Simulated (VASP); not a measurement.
**CmSe: single point with PBE+U**

The system is CmSe.

```xyz
2
Lattice="0.0000 2.9409 2.9409 2.9409 0.0000 2.9409 2.9409 2.9409 0.0000" Properties=species:S:1:pos:R:3 pbc="T T T"
Cm    2.9409    2.9409    2.9409
Se    0.0000    0.0000    0.0000
```

```yaml
Program: VASP 6.6.1
Task: single point
Functional: PBE
Potentials_or_basis: VASP PAW PBE potentials, release 64 (Cm, Se)
Cutoff: 520 eV
k_mesh: 6 × 6 × 6
Occupations: gaussian, width 0.05 eV
Spin: non-collinear spin, typed start, spin-orbit coupling
Starting_moments: "[[4.041, 4.041, 4.041], [0.0, 0.0, 0.0]] μB"
Hubbard_terms: Cm f U = 2.0 eV, J = 0.7 eV
```

```json
{
  "Pressure": "-0.2 GPa",
  "Net moment": "5.78 μB per cell",
  "Valence electrons inside the program's atomic spheres": "Cm 17.06; Se 3.93"
}
```

Moments on the atoms (μB; x, y, z):
```
Cm   3.28  3.28  3.28
Se  -0.02 -0.02 -0.02
```

Run time: 4.9 min on 1 thread of Intel(R) Xeon(R) Platinum 8488C (Sapphire Rapids), on a shared host, peak memory 0.38 GiB.

Caveat: the magnetic or orbital state may not be the lowest. The state reached can hang on the start; a lower one may exist.
